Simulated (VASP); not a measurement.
# TaAs3 (R-3m) in VASP: notebook, part 2 of 2

VASP 6.6.1. The steps go on from the part before.

**3. Single point, PBE**

This run uses another cell than the first one, of 19.23 Å³/atom.

The input, INCAR:

```
ALGO = Normal
EDIFF = 1E-6
ENCUT = 520
GGA = PE
ISIF = 2
ISMEAR = 0
LASPH = T
LCHARG = F
LREAL = F
LWAVE = F
NBANDS = 36
NELM = 60
PREC = Accurate
SIGMA = 0.1
```

The input, KPOINTS:

```
k-points
0
Gamma
  6 6 6
```

The input, POSCAR:

```
TaAs3
1.0
    3.9113790991      2.2582357757      2.9034539020
   -3.9113790991      2.2582357757      2.9034539020
    0.0000000000     -4.5164715515      2.9034539019
Ta As
2 6
Direct
    0.1640745804      0.1640745804      0.1640745804
    0.8359254196      0.8359254196      0.8359254196
    0.7763533853      0.3304719891      0.7763533853
    0.7763533853      0.7763533853      0.3304719891
    0.3304719891      0.7763533853      0.7763533853
    0.2236466147      0.6695280109      0.2236466147
    0.6695280109      0.2236466147      0.2236466147
    0.2236466147      0.2236466147      0.6695280109
```

Potentials or basis: VASP PAW PBE potentials, release 64 (Ta_pv, As).

On the command line:

```bash
$ cat potpaw_PBE.64/Ta_pv/POTCAR potpaw_PBE.64/As/POTCAR > POTCAR
$ mpirun -np 1 vasp_std > vasp.out
```

OUTCAR:

```text
EDIFF = 1E-6
   ENCUT = 520
   GGA = PE
   ISIF = 2
   ISMEAR = 0
   LASPH = T
   LREAL = F
   NELM = 60
   PREC = Accurate

 ion  position               nearest neighbor table
   1  0.164  0.164  0.164-   8 2.71   6 2.71   7 2.71   8 2.73   7 2.73   6 2.73   2 2.86   4 3.06
                             5 3.06   3 3.06
   2  0.836  0.836  0.836-   4 2.71   3 2.71   5 2.71   4 2.73   5 2.73   3 2.73   1 2.86   8 3.06
                             6 3.06   7 3.06
   3  0.776  0.330  0.776-   7 2.59   8 2.59   2 2.71   2 2.73   1 3.06
   4  0.776  0.776  0.330-   6 2.59   7 2.59   2 2.71   2 2.73   1 3.06
   5  0.330  0.776  0.776-   6 2.59   8 2.59   2 2.71   2 2.73   1 3.06
   6  0.224  0.670  0.224-   5 2.59   4 2.59   1 2.71   1 2.73   2 3.06
   7  0.670  0.224  0.224-   3 2.59   4 2.59   1 2.71   1 2.73   2 3.06
   8  0.224  0.224  0.670-   3 2.59   5 2.59   1 2.71   1 2.73   2 3.06

  LATTYP: Found a trigonal (rhomboedric) cell.
 ALAT       =     5.3692233923
 COS(alpha) =    -0.0613701512

  Lattice vectors:

 A1 = (   3.9113790991,   2.2582357757,   2.9034539020)
[... 194 lines left out ...]
 Fermi energy:         6.3065358516

 k-point     1 :       0.0000    0.0000    0.0000
  band No.  band energies     occupation
      1     -28.8986      2.00000
      2     -28.8581      2.00000
      3     -28.8581      2.00000
      4     -28.8139      2.00000
      5     -28.8139      2.00000
      6     -28.5016      2.00000
[... 925 lines left out ...]
     35       9.2631      0.00000
     36       9.3576      0.00000

 [... further k-points ...]

------------------------ aborting loop because EDIFF is reached ----------------------------------------

  FORCE on cell =-STRESS in cart. coord.  units (eV):
  Direction    XX          YY          ZZ          XY          YZ          ZX
  --------------------------------------------------------------------------------------
  -------------------------------------------------------------------------------------
  Total        0.2617789      0.2617789      0.1649006      0.0000000      0.0000000      0.0000000
  in kB        2.7257109      2.7257109      1.7169883      0.0000000      0.0000000      0.0000000
  external PRESSURE =       2.3894700 kB  Pullay stress =       0.0000000 kB

 VOLUME and BASIS-vectors are now :
 -----------------------------------------------------------------------------
  energy-cutoff  :      520.00
  volume of cell :      153.87
      direct lattice vectors                 reciprocal lattice vectors
     3.911379099  2.258235776  2.903453902     0.127832150  0.073803926  0.114805795
    -3.911379099  2.258235776  2.903453902    -0.127832150  0.073803926  0.114805795
     0.000000000 -4.516471551  2.903453902     0.000000000 -0.147607853  0.114805795

 POSITION                                       TOTAL-FORCE (eV/Angst)
 -----------------------------------------------------------------------------------
      0.00000     -0.00000      1.42915         0.000000     -0.000000      0.008204
      0.00000     -0.00000      7.28121         0.000000      0.000000     -0.008204
      1.74401     -1.00691      5.46772        -0.021655      0.012503     -0.010634
      0.00000      2.01381      5.46772         0.000000     -0.025005     -0.010634
     -1.74401     -1.00691      5.46772         0.021655      0.012503     -0.010634
     -1.74401      1.00691      3.24264         0.021655     -0.012503      0.010634
      1.74401      1.00691      3.24264        -0.021655     -0.012503      0.010634
      0.00000     -2.01381      3.24264         0.000000      0.025005      0.010634
 -----------------------------------------------------------------------------------
    total drift:                               -0.000000      0.000000      0.000000

  FREE ENERGIE OF THE ION-ELECTRON SYSTEM (eV)
  ---------------------------------------------------
  free  energy   TOTEN  =       -50.9576014255 eV

  energy  without entropy=      -50.9347242138  energy(sigma->0) =      -50.94616282
```

It took 95 s on 1 thread of Intel Xeon 6975P-C (Granite Rapids), shared host; peak memory 0.32 GiB.

What came out:

```
Free energy            : -50.9576 eV
Pressure               : 0.2 GPa
Largest force          : 0.027 eV/Å
Band gap on the k mesh : zero (bands 26 and 27 overlap by 1.15 eV)
```

Forces in eV/Å, atoms in the order of the input:
```
Ta   0.000  0.000  0.008
Ta   0.000  0.000 -0.008
As  -0.022  0.013 -0.011
As   0.000 -0.025 -0.011
As   0.022  0.013 -0.011
As   0.022 -0.013  0.011
As  -0.022 -0.013  0.011
As   0.000  0.025  0.011
```

Stress tensor (GPa, compression positive):
```
0.27 0.00 0.00
0.00 0.27 0.00
0.00 0.00 0.17
```

Caveat: spin-orbit coupling is left out, which moves the levels of the heavy elements.

**4. Relaxation of cell and atoms, PBE**

This run uses another cell than the first one, of 18.80 Å³/atom.

The input, INCAR:

```
SYSTEM = TaAs3
  PREC = Accurate
  ENCUT = 600
  EDIFF = 1E-6
  ISMEAR = 0
  SIGMA = 0.1
  LREAL = .FALSE.
  LASPH = .TRUE.
  NELM = 60
  ALGO = Normal
  ISIF = 3
  LWAVE = .FALSE.
  LCHARG = .FALSE.
  GGA = PE
  IBRION = 2
  NSW = 100
  EDIFFG = -0.01
```

The input, KPOINTS:

```
regular mesh
0
G
  6 6 6
  0 0 0
```

The input, POSCAR:

```
TaAs3
1.0
    3.9302999504      2.2691597343      2.8101853876
   -3.9302999504      2.2691597343      2.8101853876
    0.0000000000     -4.5383194687      2.8101853876
Ta As
2 6
Direct
    0.1687370903      0.1687370903      0.1687370903
    0.8312629097      0.8312629097      0.8312629097
    0.7639016260      0.3270711609      0.7639016260
    0.7639016260      0.7639016260      0.3270711609
    0.3270711609      0.7639016260      0.7639016260
    0.2360983740      0.6729288391      0.2360983740
    0.6729288391      0.2360983740      0.2360983740
    0.2360983740      0.2360983740      0.6729288391
```

Potentials or basis: VASP PAW PBE potentials, release 64 (Ta_pv, As).

On the command line:

```bash
$ cat potpaw_PBE.64/Ta_pv/POTCAR potpaw_PBE.64/As/POTCAR > POTCAR
$ mpirun -np 1 vasp_std > vasp.out
```

OUTCAR:

```text
SYSTEM = TaAs3
   PREC = Accurate
   ENCUT = 600
   EDIFF = 1E-6
   ISMEAR = 0
   LREAL = .FALSE.
   LASPH = .TRUE.
   NELM = 60
   ISIF = 3
   GGA = PE
   IBRION = 2
   NSW = 100
   EDIFFG = -0.01

 ion  position               nearest neighbor table
   1  0.169  0.169  0.169-   7 2.67   6 2.67   8 2.67   8 2.75   7 2.75   6 2.75   2 2.85   4 3.14
                             5 3.14   3 3.14
   2  0.831  0.831  0.831-   3 2.67   5 2.67   4 2.67   4 2.75   5 2.75   3 2.75   1 2.85   8 3.14
                             6 3.14   7 3.14
   3  0.764  0.327  0.764-   2 2.67   7 2.68   8 2.68   2 2.75   8 2.81   7 2.81   1 3.14
   4  0.764  0.764  0.327-   2 2.67   6 2.68   7 2.68   2 2.75   7 2.81   6 2.81   1 3.14
   5  0.327  0.764  0.764-   2 2.67   6 2.68   8 2.68   2 2.75   8 2.81   6 2.81   1 3.14
   6  0.236  0.673  0.236-   1 2.67   5 2.68   4 2.68   1 2.75   4 2.81   5 2.81   2 3.14
   7  0.673  0.236  0.236-   1 2.67   3 2.68   4 2.68   1 2.75   4 2.81   3 2.81   2 3.14
   8  0.236  0.236  0.673-   1 2.67   5 2.68   3 2.68   1 2.75   3 2.81   5 2.81   2 3.14

  LATTYP: Found a trigonal (rhomboedric) cell.
 ALAT       =     5.3379289535
 COS(alpha) =    -0.0842659241

  Lattice vectors:

 A1 = (   3.9302999504,   2.2691597343,   2.8101853876)
 A2 = (  -3.9302999504,   2.2691597343,   2.8101853876)
 A3 = (   0.0000000000,  -4.5383194687,   2.8101853876)

Analysis of symmetry for initial positions (statically):
=====================================================================
 Subroutine PRICEL returns:
 Original cell was already a primitive cell.

 Routine SETGRP: Setting up the symmetry group for a
 trigonal (rhombohedral) supercell.

 Subroutine GETGRP returns: Found 12 space group operations
 (whereof 12 operations were pure point group operations)
 out of a pool of 12 trial point group operations.

The static configuration has the point symmetry D_3d.

Analysis of symmetry for dynamics (positions and initial velocities):
=====================================================================
 Subroutine PRICEL returns:
 Original cell was already a primitive cell.

 Routine SETGRP: Setting up the symmetry group for a
 trigonal (rhombohedral) supercell.

 Subroutine GETGRP returns: Found 12 space group operations
 (whereof 12 operations were pure point group operations)
 out of a pool of 12 trial point group operations.

The dynamic configuration has the point symmetry D_3d.

 Subroutine INISYM returns: Found 12 space group operations
 (whereof 12 operations are pure point group operations),
 and found     1 'primitive' translations

----------------------------------------------------------------------------------------

                                     Primitive cell

  volume of cell :     150.3755

  direct lattice vectors                    reciprocal lattice vectors
     3.930299950  2.269159734  2.810185388     0.127216754  0.073448627  0.118616136
    -3.930299950  2.269159734  2.810185388    -0.127216754  0.073448627  0.118616136
     0.000000000 -4.538319469  2.810185388     0.000000000 -0.146897254  0.118616136

  length of vectors
     5.337928953  5.337928953  5.337928954     0.188808345  0.188808345  0.188808345

  position of ions in fractional coordinates (direct lattice)
     0.168737090  0.168737090  0.168737090
     0.831262910  0.831262910  0.831262910
     0.763901626  0.327071161  0.763901626
     0.763901626  0.763901626  0.327071161
[... 85 lines left out ...]
   ENCUT  =  600.0 eV  44.10 Ry    6.64 a.u.  10.66 10.66 10.66*2*pi/ulx,y,z
   NELM   =     60;   NELMIN=  2; NELMDL= -5     # of ELM steps
   EDIFF  = 0.1E-05   stopping-criterion for ELM
   LREAL  =      F    real-space projection
   EDIFFG = -.1E-01   stopping-criterion for IOM
   NSW    =    100    number of steps for IOM
   IBRION =      2    ionic relax: 0-MD 1-quasi-New 2-CG
   NFREE  =      1    steps in history (QN), initial steepest desc. (CG)
   ISIF   =      3    stress and relaxation
   ISYM   =      2    0-nonsym 1-usesym 2-fastsym
   POTIM  = 0.5000    time-step for ionic-motion
   TEBEG  =    0.0;   TEEND  =   0.0 temperature during run
   PSTRESS=    0.0 pullay stress
   NELECT =      52.0000    total number of electrons
   NUPDOWN=      -1.0000    fix difference up-down
   EMIN   =  10.00;   EMAX   =-10.00  energy-range for DOS
   EFERMI =   0.00;   METHOD = LEGACY
   ISMEAR =     0;   SIGMA  =   0.10  broadening in eV -4-tet -1-fermi 0-gaus
   EFERMI_NEDOS =   21; number of points for ismear=-14 and -15
   IALGO  =     38    algorithm
   IMIX   =      4    mixing-type and parameters
     AMIX     =   0.40;   BMIX     =  1.00
     AMIX_MAG =   1.60;   BMIX_MAG =  1.00
  volume/ion in A,a.u.               =      18.80       126.85
  Fermi-wavevector in a.u.,A,eV,Ry     =   1.149080  2.171446 17.964928  1.320385
  Thomas-Fermi vector in A             =   2.285752
   LORBIT       =      0    0 simple, 1 ext, 2 COOP (PROOUT), +10 PAW based schemes
   GGA     = PE    functional components
   LHFCALC =     F    Hartree Fock is set to
   AEXX    =    0.0000 exact exchange contribution
   IVDW    =     0    specifies the selected vdW correction
   LEPSILON=     F    determine dielectric tensor
   LRPA    =     F    only Hartree local field effects (RPA)
 conjugate gradient relaxation of ions
 non-spin polarized calculation
 Gauss-broadening in eV      SIGMA  =   0.10
  energy-cutoff  :      600.00
  volume of cell :      150.38
 maximum number of plane-waves:      5070
 NGX is ok and might be reduce to    48

--------------------------------------- Ionic step        1  -------------------------------------------

 number of electron      52.0000003 magnetization

 Free energy of the ion-electron system (eV)
  ---------------------------------------------------
  ext. energy  EPLUGINS =         0.00000000
  ---------------------------------------------------
  free energy    TOTEN  =       -50.87186676 eV

  energy without entropy =      -50.83849568  energy(sigma->0) =      -50.85518122

------------------------ aborting loop because EDIFF is reached ----------------------------------------

  FORCE on cell =-STRESS in cart. coord.  units (eV):
  Direction    XX          YY          ZZ          XY          YZ          ZX
  --------------------------------------------------------------------------------------
  -------------------------------------------------------------------------------------
  Total        0.9106526      0.9106526      1.5650623      0.0000000     -0.0000000     -0.0000000
  in kB        9.7025596      9.7025596     16.6749760      0.0000000     -0.0000000     -0.0000000
  external PRESSURE =      12.0266984 kB  Pullay stress =       0.0000000 kB
[... 107 lines left out ...]
  FREE ENERGIE OF THE ION-ELECTRON SYSTEM (eV)
  ---------------------------------------------------
  free  energy   TOTEN  =       -50.9066476916 eV

  energy  without entropy=      -50.8738167408  energy(sigma->0) =      -50.89023222

[... ionic steps 4 to 18 ...]

--------------------------------------- Ionic step       19  -------------------------------------------

 number of electron      52.0000001 magnetization

------------------------ aborting loop because EDIFF is reached ----------------------------------------
[... 79 lines left out ...]
--------------------------------------- Ionic step       21  -------------------------------------------

 number of electron      52.0000001 magnetization

 Free energy of the ion-electron system (eV)
  ---------------------------------------------------
  ext. energy  EPLUGINS =         0.00000000
  ---------------------------------------------------
  free energy    TOTEN  =       -50.95852859 eV

  energy without entropy =      -50.93556734  energy(sigma->0) =      -50.94704797

 E-fermi :   6.2847     XC(G=0): -10.9773

 val. band max:        6.2704480541   @ k =   0.5000   0.3333   0.3333
 cond. band min:       6.2852796778   @ k =   0.3333   0.3333  -0.0000
 fundamental gap:      0.0148316237
 Fermi energy:         6.2847268337

 k-point     1 :       0.0000    0.0000    0.0000
  band No.  band energies     occupation
      1     -28.9191      2.00000
      2     -28.8813      2.00000
      3     -28.8813      2.00000
      4     -28.8369      2.00000
      5     -28.8369      2.00000
      6     -28.5213      2.00000
[... 805 lines left out ...]
     30       7.7053      0.00000
     31       7.8227      0.00000

 [... further k-points ...]

------------------------ aborting loop because EDIFF is reached ----------------------------------------

  FORCE on cell =-STRESS in cart. coord.  units (eV):
  Direction    XX          YY          ZZ          XY          YZ          ZX
  --------------------------------------------------------------------------------------
  -------------------------------------------------------------------------------------
  Total       -0.0365308     -0.0365308     -0.0403769      0.0000000      0.0000000      0.0000000
  in kB       -0.3796935     -0.3796935     -0.4196691      0.0000000      0.0000000      0.0000000
  external PRESSURE =      -0.3930187 kB  Pullay stress =       0.0000000 kB
[... 23 lines left out ...]
  FREE ENERGIE OF THE ION-ELECTRON SYSTEM (eV)
  ---------------------------------------------------
  free  energy   TOTEN  =       -50.9585285925 eV

  energy  without entropy=      -50.9355673433  energy(sigma->0) =      -50.94704797

 reached required accuracy - stopping structural energy minimisation
```

It took 26 min on 1 thread of Intel Xeon 6975P-C (Granite Rapids), shared host; peak memory 0.44 GiB.

Results:

```
Free energy                           : -50.9585 eV
Relaxed volume                        : 19.27 Å³/atom
Relaxed cell                          : a = 5.373 Å, b = 5.373 Å, c = 5.373 Å, α = 93.55°, β = 93.55°, γ = 93.55°
Space group after relaxing (to 0.1 Å) : R-3m (No. 166)
Energy gained by relaxing             : 10.8 meV/atom
Ionic steps                           : 21
Pressure after relaxing               : 0.0 GPa
Largest force after relaxing          : 0.007 eV/Å
Band gap on the k mesh                : zero (bands 26 and 27 overlap by 1.15 eV)
```

Forces in eV/Å, atoms in the order of the input:
```
Ta   0.000  0.000  0.007
Ta   0.000  0.000 -0.007
As   0.002 -0.001  0.002
As   0.000  0.002  0.002
As  -0.002 -0.001  0.002
As  -0.002  0.001 -0.002
As   0.002  0.001 -0.002
As   0.000 -0.002 -0.002
```

Step by step:
```csv
step,energy change (eV),largest force (eV/Å),pressure (GPa),volume (Å³)
1,0.0000,0.3495,1.20,150.38
2,-0.0344,0.2173,-0.86,153.47
3,-0.0348,0.2087,-1.10,153.86
4,-0.0513,0.2291,0.29,152.58
5,-0.0514,0.2047,0.19,152.67
6,-0.0583,0.1259,0.11,152.86
7,-0.0647,0.1061,0.02,153.24
8,-0.0691,0.0757,-0.08,153.41
9,-0.0720,0.1377,-0.23,153.70
10,-0.0747,0.1030,0.09,153.40
11,-0.0765,0.0512,0.58,152.94
12,-0.0788,0.0386,0.48,153.16
13,-0.0838,0.0394,0.21,153.79
14,-0.0832,0.0511,-0.27,155.05
15,-0.0853,0.0432,-0.02,154.37
16,-0.0858,0.0358,-0.02,154.33
17,-0.0864,0.0384,-0.04,154.21
18,-0.0864,0.0431,-0.04,154.20
19,-0.0866,0.0198,0.03,154.07
20,-0.0866,0.0080,0.09,153.99
21,-0.0867,0.0067,-0.04,154.15
```

Final structure:
```
Ta As
1.0
     3.91472    2.26016    2.90366
    -3.91472    2.26016    2.90366
     0.00000   -4.52033    2.90366
Ta As
2 6
Direct
  0.16400 0.16400 0.16400
  0.83600 0.83600 0.83600
  0.77588 0.33054 0.77588
  0.77588 0.77588 0.33054
  0.33054 0.77588 0.77588
  0.22412 0.66946 0.22412
  0.66946 0.22412 0.22412
  0.22412 0.22412 0.66946
```

Caveat: spin-orbit coupling is left out, which moves the levels of the heavy elements.

**5. The runs side by side**

```csv
task,cell,k mesh,cutoff (eV),gap on the mesh (eV),pressure (GPa),relaxed volume (Å³/atom),largest force (eV/Å)
relaxation of cell and atoms,"relaxed from a = 5.509 Å, angles 84.4°, 8 atoms, atomic positions A",3 × 3 × 3,600,none,0.2,18.79,0.02
single point,"a = 5.369 Å, angles 93.5°, 8 atoms, atomic positions B",6 × 6 × 6,520,none,0.2,-,0.03
relaxation of cell and atoms,"relaxed from a = 5.338 Å, angles 94.8°, 8 atoms, atomic positions C",6 × 6 × 6,600,none,0.0,19.27,0.01
```

Alike in all rows: level PBE; potentials or basis VASP PAW PBE potentials, release 64 (Ta_pv, As); no spin polarisation; smearing gaussian 0.1 eV.

Caveats: some runs use coarse meshes; spin-orbit coupling is left out, which moves the levels of the heavy elements.

Absolute energies hang on the potentials; compare differences alone.

The gap in the log of VASP goes by the Fermi energy; the results here count the filled bands.